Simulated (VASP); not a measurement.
# Si (C2/m) in VASP: notebook

Runs on Si. Level: r2SCAN. Tasks: single point.

Everything below comes from runs of VASP 6.6.1. Logs are shortened: lines on timing, memory, paths and dates and some standing lists are left out, and cuts for length are marked.

## 1. The cell of the first run

It takes space group C2/m (No. 12, monoclinic). Conventional cell: a = 6.668 Å, b = 3.850 Å, c = 9.495 Å, α = 90.00°, β = 96.72°, γ = 90.00°. Within 3.1 Å of Si (site symmetry m) lie 4 Si at 2.36 Å. Within 3.1 Å of Si (site symmetry m) lie 4 Si at 2.36 Å. Si (site symmetry m) has 4 Si at 2.36 to 2.61 Å within 3.1 Å.

## 2. Single point, r2SCAN (the part above a cut slid along it)

The input, POSCAR:

```
Si
1.0
    2.7221053412     -2.7221053412      0.0000000000
    2.7221053412      0.0000000000     -2.7221053412
    7.7126318001      4.9905264589      3.6294737883
Si
6
Direct
    0.5763944444      0.3055777778      0.5416333333
    0.9652833333     -0.1388666667      0.2083000000
    0.1875055556     -0.2499777778      0.8749666667
    0.5347277778      0.1389111111      0.7916333333
    0.9236166667      0.6944666667      0.4583000000
    0.3125055556      0.2500222222      0.1249666667
```

The input, INCAR.step1:

```
SYSTEM = Si
PREC = Accurate
ENCUT = 520
ISMEAR = 0
SIGMA = 0.05
LREAL = .False.
LASPH = .True.
NELM = 60
NBANDS = 21
ISYM = 0
GGA = PE
ALGO = Normal
EDIFF = 1E-4
LWAVE = .True.
LCHARG = .False.
```

The input, INCAR.step2:

```
SYSTEM = Si
PREC = Accurate
ENCUT = 520
EDIFF = 1E-7
ISMEAR = 0
SIGMA = 0.05
LREAL = .False.
LASPH = .True.
NELM = 60
ALGO = Normal
ISIF = 2
LWAVE = .False.
LCHARG = .True.
METAGGA = R2SCAN
LMIXTAU = .True.
LELF = .True.
LVHAR = .True.
NBANDS = 21
ISYM = 0
ISTART = 1
```

The input, KPOINTS:

```
Automatic mesh
0
Gamma
  8 8 3
  0 0 0
```

Potentials or basis: VASP PAW PBE potentials, release 64 (Si).

Run with:

```
$ cat potpaw_PBE.64/Si/POTCAR > POTCAR
$ cp INCAR.step1 INCAR
$ mpirun -np 1 vasp_std > vasp.out
$ cp INCAR.step2 INCAR
$ mpirun -np 1 vasp_std > vasp.out
```

OUTCAR:

```text
SYSTEM = Si
   PREC = Accurate
   ENCUT = 520
   EDIFF = 1E-7
   ISMEAR = 0
   LREAL = .False.
   LASPH = .True.
   NELM = 60
   ISIF = 2
   METAGGA = R2SCAN
   ISYM = 0
   ISTART = 1

 ion  position               nearest neighbor table
   1  0.576  0.306  0.542-   5 2.36   5 2.36   4 2.36   5 2.36
   2  0.965  0.861  0.208-   6 2.36   6 2.36   5 2.36   6 2.36
   3  0.188  0.750  0.875-   4 2.36   4 2.36   4 2.36   6 2.61
   4  0.535  0.139  0.792-   3 2.36   1 2.36   3 2.36   3 2.36
   5  0.924  0.694  0.458-   1 2.36   1 2.36   2 2.36   1 2.36
   6  0.313  0.250  0.125-   2 2.36   2 2.36   2 2.36   3 2.61

IMPORTANT INFORMATION: All symmetrisations will be switched off!
NOSYMM: (Re-)initialisation of all symmetry stuff for point group C_1.

----------------------------------------------------------------------------------------

                                     Primitive cell

  volume of cell :     121.0225

  direct lattice vectors                    reciprocal lattice vectors
     2.722105341 -2.722105341  0.000000000     0.112249718 -0.255112994  0.112249718
     2.722105341  0.000000000 -2.722105341     0.081636158  0.081636158 -0.285726554
     7.712631800  4.990526459  3.629473788     0.061227119  0.061227119  0.061227119

  length of vectors
     3.849638292  3.849638292  9.877404700     0.300470694  0.308169739  0.106048480

  position of ions in fractional coordinates (direct lattice)
     0.576394444  0.305577778  0.541633333
     0.965283333  0.861133333  0.208300000
     0.187505556  0.750022222  0.874966667
     0.534727778  0.138911111  0.791633333
     0.923616667  0.694466667  0.458300000
     0.312505556  0.250022222  0.124966667

  ion indices of the primitive-cell ions
   primitive index   ion index
                 1           1
                 2           2
                 3           3
                 4           4
                 5           5
                 6           6

----------------------------------------------------------------------------------------

 KPOINTS: Automatic mesh

Automatic generation of k-mesh.
 Grid dimensions read from file:
 generate k-points for:    8    8    3

 Generating k-lattice:

  Cartesian coordinates                     Fractional coordinates (reciprocal lattice)
     0.014031215 -0.031889124  0.014031215     0.125000000  0.000000000 -0.000000000
     0.010204520  0.010204520 -0.035715819     0.000000000  0.125000000  0.000000000
     0.020409040  0.020409040  0.020409040     0.000000000  0.000000000  0.333333333

  Length of vectors
     0.037558837  0.038521217  0.035349493

  Shift w.r.t. Gamma in fractional coordinates (k-lattice)
     0.000000000  0.000000000  0.000000000

 -----------------------------------------------------------------------------
|                                                                             |
|           W    W    AA    RRRRR   N    N  II  N    N   GGGG   !!!           |
|           W    W   A  A   R    R  NN   N  II  NN   N  G    G  !!!           |
|           W    W  A    A  R    R  N N  N  II  N N  N  G       !!!           |
|           W WW W  AAAAAA  RRRRR   N  N N  II  N  N N  G  GGG   !            |
|           WW  WW  A    A  R   R   N   NN  II  N   NN  G    G                |
|           W    W  A    A  R    R  N    N  II  N    N   GGGG   !!!           |
|                                                                             |
|     Your reciprocal lattice and k-lattice belong to different lattice       |
|     classes:                                                                |
|                                                                             |
|        The reciprocal lattice is base-centered monoclinic,                  |
|        whereas your k-lattice is triclinic.                                 |
|                                                                             |
|     Results are often still useful ...                                      |
|                                                                             |
 -----------------------------------------------------------------------------

 WARNING: IBZKPT: internal override: KBLOWUP is changed to .FALSE.
      ... skipping the blow-up phase ...

 Subroutine IBZKPT returns following result:
 ===========================================

 Found     98 irreducible k-points:

 Following reciprocal coordinates:
            Coordinates               Weight
  0.000000  0.000000  0.000000      1.000000
  0.125000  0.000000 -0.000000      2.000000
  0.250000  0.000000 -0.000000      2.000000
  0.375000  0.000000  0.000000      2.000000
  0.500000  0.000000 -0.000000      1.000000
  0.000000  0.125000  0.000000      2.000000
[... 16 lines left out ...]
  0.125000  0.375000  0.000000      2.000000
  0.250000  0.375000  0.000000      2.000000
 [... further k-points ...]
   k-points           NKPTS =     98   k-points in BZ     NKDIM =     98   number of bands    NBANDS=     21
   number of dos      NEDOS =    301   number of ions     NIONS =      6
   total plane-waves  NPLWV =  72000
   dimension x,y,z NGX =    30 NGY =   30 NGZ =   80
   dimension x,y,z NGXF=    60 NGYF=   60 NGZF=  160
   ions per type =               6
   NGX,Y,Z   is equivalent  to a cutoff of  12.96, 12.96, 13.46 a.u.
   NGXF,Y,Z  is equivalent  to a cutoff of  25.91, 25.91, 26.93 a.u.
 SYSTEM =  Si
   PREC   = accura    normal or accurate (medium, high low for compatibility)
   ISTART =      1    job   : 0-new  1-cont  2-samecut
   ICHARG =      0    charge: 1-file 2-atom 10-const
   ISPIN  =      1    spin polarized calculation?
   LNONCOLLINEAR =      F non collinear calculations
   LSORBIT =      F    spin-orbit coupling
   LASPH  =      T    aspherical Exc in radial PAW
   ENCUT  =  520.0 eV  38.22 Ry    6.18 a.u.   7.16  7.16 18.37*2*pi/ulx,y,z
   NELM   =     60;   NELMIN=  2; NELMDL=  0     # of ELM steps
   EDIFF  = 0.1E-06   stopping-criterion for ELM
   LREAL  =      F    real-space projection
   EDIFFG = 0.1E-05   stopping-criterion for IOM
   NSW    =      0    number of steps for IOM
   IBRION =     -1    ionic relax: 0-MD 1-quasi-New 2-CG
   NFREE  =      0    steps in history (QN), initial steepest desc. (CG)
   ISIF   =      2    stress and relaxation
   ISYM   =      0    0-nonsym 1-usesym 2-fastsym
   POTIM  = 0.5000    time-step for ionic-motion
   TEBEG  =    0.0;   TEEND  =   0.0 temperature during run
   PSTRESS=    0.0 pullay stress
   NELECT =      24.0000    total number of electrons
   NUPDOWN=      -1.0000    fix difference up-down
   EMIN   =  10.00;   EMAX   =-10.00  energy-range for DOS
   EFERMI =   0.00;   METHOD = LEGACY
   ISMEAR =     0;   SIGMA  =   0.05  broadening in eV -4-tet -1-fermi 0-gaus
   EFERMI_NEDOS =   21; number of points for ismear=-14 and -15
   IALGO  =     38    algorithm
   IMIX   =      4    mixing-type and parameters
     AMIX     =   0.40;   BMIX     =  1.00
     AMIX_MAG =   1.60;   BMIX_MAG =  1.00
  volume/ion in A,a.u.               =      20.17       136.12
  Fermi-wavevector in a.u.,A,eV,Ry     =   0.954677  1.804078 12.400467  0.911409
  Thomas-Fermi vector in A             =   2.083446
   LORBIT       =      0    0 simple, 1 ext, 2 COOP (PROOUT), +10 PAW based schemes
   METAGGA = R2SCAN    functional components
   LHFCALC =     F    Hartree Fock is set to
   AEXX    =    0.0000 exact exchange contribution
   IVDW    =     0    specifies the selected vdW correction
   LEPSILON=     F    determine dielectric tensor
   LRPA    =     F    only Hartree local field effects (RPA)
 non-spin polarized calculation
 Gauss-broadening in eV      SIGMA  =   0.05
  energy-cutoff  :      520.00
  volume of cell :      121.02
 maximum number of plane-waves:      3288
 NGX is ok and might be reduce to    30

 number of electron      24.0000000 magnetization

 Free energy of the ion-electron system (eV)
  ---------------------------------------------------
  ext. energy  EPLUGINS =         0.00000000
  ---------------------------------------------------
  free energy    TOTEN  =       -51.84382178 eV

  energy without entropy =      -51.84262737  energy(sigma->0) =      -51.84322457

 E-fermi :   6.1038     XC(G=0):  -9.8584

 val. band max:        6.1018080992   @ k =   0.3750   0.5000   0.3333
 cond. band min:       6.1356513039   @ k =   0.5000   0.3750   0.3333
 fundamental gap:      0.0338432048
 Fermi energy:         6.1038163681

 k-point     1 :       0.0000    0.0000    0.0000
  band No.  band energies     occupation
      1      -6.7910      2.00000
      2      -5.4079      2.00000
      3      -5.3087      2.00000
      4       0.1399      2.00000
      5       0.4103      2.00000
      6       4.4860      2.00000
[... 13 lines left out ...]
     20       9.3825      0.00000
     21       9.4347      0.00000

 k-point     2 :       0.1250    0.0000   -0.0000
  band No.  band energies     occupation
      1      -6.5998      2.00000
      2      -5.2447      2.00000
      3      -5.0967      2.00000
      4       0.1690      2.00000
      5       0.5216      2.00000
      6       3.1475      2.00000
[... 13 lines left out ...]
     20       9.9005      0.00000
     21      10.4254      0.00000

 k-point     3 :       0.2500    0.0000   -0.0000
  band No.  band energies     occupation
      1      -6.0372      2.00000
      2      -4.7609      2.00000
      3      -4.4879      2.00000
      4      -0.0774      2.00000
      5       0.3834      2.00000
      6       1.7552      2.00000
[... 13 lines left out ...]
     20      11.4296      0.00000
     21      11.5050      0.00000
[... 457 lines left out ...]
 k-point    23 :       0.1250    0.3750    0.0000
  band No.  band energies     occupation
      1      -5.3667      2.00000
      2      -4.7511      2.00000
      3      -3.3819      2.00000
      4      -1.3629      2.00000
      5       0.3016      2.00000
      6       0.7030      2.00000
[... 13 lines left out ...]
     20      11.2160      0.00000
     21      11.5599      0.00000

 k-point    24 :       0.2500    0.3750    0.0000
  band No.  band energies     occupation
      1      -5.3807      2.00000
      2      -4.7492      2.00000
      3      -3.4069      2.00000
      4      -1.2019      2.00000
      5       0.1566      2.00000
      6       0.8641      2.00000
[... 13 lines left out ...]
     20      10.9742      0.00000
     21      11.6211      0.00000

 [... further k-points ...]

------------------------ aborting loop because EDIFF is reached ----------------------------------------

  FORCE on cell =-STRESS in cart. coord.  units (eV):
  Direction    XX          YY          ZZ          XY          YZ          ZX
  --------------------------------------------------------------------------------------
  -------------------------------------------------------------------------------------
  Total        1.7354854      1.6486784     -6.1654354      2.0173843     -0.7427847     -0.6970044
  in kB       22.9755292     21.8263183    -81.6222014     26.7074971     -9.8334854     -9.2274151
  external PRESSURE =     -12.2734513 kB  Pullay stress =       0.0000000 kB

 VOLUME and BASIS-vectors are now :
 -----------------------------------------------------------------------------
  energy-cutoff  :      520.00
  volume of cell :      121.02
      direct lattice vectors                 reciprocal lattice vectors
     2.722105341 -2.722105341  0.000000000     0.112249718 -0.255112994  0.112249718
     2.722105341  0.000000000 -2.722105341     0.081636158  0.081636158 -0.285726554
     7.712631800  4.990526459  3.629473788     0.061227119  0.061227119  0.061227119

 POSITION                                       TOTAL-FORCE (eV/Angst)
 -----------------------------------------------------------------------------------
      6.57824      1.13403      1.13403        -0.178928     -0.171957      0.158510
      6.57824     -1.58808     -1.58808        -0.040360     -0.035757      0.118321
      9.30035      3.85613      1.13403        -0.166111     -0.152820      1.307595
      7.93929      2.49508      2.49508         0.040358      0.035756     -0.118323
      7.93929     -0.22702     -0.22702         0.178928      0.171957     -0.158509
      2.49508     -0.22702     -0.22702         0.166113      0.152822     -1.307593
 -----------------------------------------------------------------------------------
    total drift:                               -0.000001     -0.000001     -0.000001

  FREE ENERGIE OF THE ION-ELECTRON SYSTEM (eV)
  ---------------------------------------------------
  free  energy   TOTEN  =       -51.8438217789 eV

  energy  without entropy=      -51.8426273680  energy(sigma->0) =      -51.84322457
```

Run time: 34 min. Hardware: 1 thread of Intel Xeon 8259CL, shared host; peak memory 0.38 GiB.

What came out:

* Free energy: -51.8438 eV
* Pressure: -1.2 GPa
* Largest force: 1.327 eV/Å
* Band gap on the k mesh: zero (bands 12 and 13 overlap by 0.29 eV)

Forces in eV/Å, atoms in the order of the input:
```
Si  -0.179 -0.172  0.159
Si  -0.040 -0.036  0.118
Si  -0.166 -0.153  1.308
Si   0.040  0.036 -0.118
Si   0.179  0.172 -0.159
Si   0.166  0.153 -1.308
```

Caveat: the cell differs from its parent crystal (the part above a cut slid along it); the stress differs along the axes, from -8 to 2 GPa; semilocal functionals underestimate gaps, and a narrow one can read as zero; the PAW data sets were made with another functional, which shifts forces and pressure a little.

## 3. Single point, r2SCAN (the part above a cut slid along it)

The input, POSCAR:

```
Si
1.0
    2.7221053412     -2.7221053412      0.0000000000
    2.7221053412      0.0000000000     -2.7221053412
    8.6200002471      4.5368422353      3.1757895647
Si
6
Direct
    0.4861222222      0.2153055556      0.5416333333
    0.9305666667     -0.1735833333      0.2083000000
    0.0416777778     -0.3958055556      0.8749666667
    0.4027888889      0.0069722222      0.7916333333
    0.8472333333      0.6180833333      0.4583000000
    0.2916777778      0.2291944444      0.1249666667
```

The input, INCAR.step1:

```
SYSTEM = Si
ALGO = Normal ; EDIFF = 1E-4
ENCUT = 520 ; GGA = PE
ISMEAR = 0 ; ISYM = 0
LASPH = .True. ; LCHARG = .False.
LREAL = .False. ; LWAVE = .True.
NBANDS = 21 ; NELM = 60
PREC = Accurate ; SIGMA = 0.05
```

The input, INCAR.step2:

```
SYSTEM = Si
ALGO = Normal ; EDIFF = 1E-6
ENCUT = 520 ; ISIF = 2
ISMEAR = 0 ; ISTART = 1
ISYM = 0 ; LASPH = .True.
LCHARG = .False. ; LMIXTAU = .True.
LREAL = .False. ; LWAVE = .False.
METAGGA = R2SCAN ; NBANDS = 21
NELM = 60 ; PREC = Accurate
SIGMA = 0.05
```

The input, KPOINTS:

```
k-points
0
Gamma
  8 8 3
  0 0 0
```

Potentials or basis: VASP PAW PBE potentials, release 64 (Si).

Run with:

```
$ cat potpaw_PBE.64/Si/POTCAR > POTCAR
$ cp INCAR.step1 INCAR
$ mpirun -np 1 vasp_std > vasp.out
$ cp INCAR.step2 INCAR
$ mpirun -np 1 vasp_std > vasp.out
```

Wall time 27 min (1 thread of Intel Xeon 8259CL, shared host); peak memory 0.37 GiB.

Results (log left out):

- Free energy: -51.9125 eV
- Pressure: -1.4 GPa
- Largest force: 1.435 eV/Å
- Band gap on the k mesh: zero (bands 12 and 13 overlap by 0.77 eV)

Forces on the atoms (eV/Å):
```
Si   0.036 -0.190  0.036
Si   0.131 -0.218  0.131
Si   0.884 -0.709  0.880
Si  -0.131  0.218 -0.131
Si  -0.036  0.190 -0.036
Si  -0.884  0.709 -0.880
```

Stress tensor (GPa, compression positive):
```
-3.22  1.59 -3.14
 1.59  2.33  1.61
-3.14  1.61 -3.23
```

Levels at points of the mesh, in eV from the Fermi level:
```
           k point  band 9  band 10  band 11  band 12  band 13  band 14  band 15  band 16
(0.00, 0.00, 0.00)   -0.73    -0.44     0.06     0.40     1.99     2.14     2.34     2.81
(0.50, 0.00, 0.00)   -2.42    -1.90    -1.89    -1.86    -0.37     0.99     2.25     2.47
(0.00, 0.50, 0.00)   -2.78    -2.42    -1.80    -1.10     0.77     1.25     1.64     2.99
(0.50, 0.50, 0.00)   -2.78    -2.42    -1.80    -1.10     0.77     1.25     1.64     2.99
```

Caveat: the cell differs from its parent crystal (the part above a cut slid along it); the stress differs along the axes, from -3 to 2 GPa; semilocal functionals underestimate gaps, and a narrow one can read as zero; the PAW data sets were made with another functional, which shifts forces and pressure a little.

The gap in the log of VASP goes by the Fermi energy; the results here count the filled bands.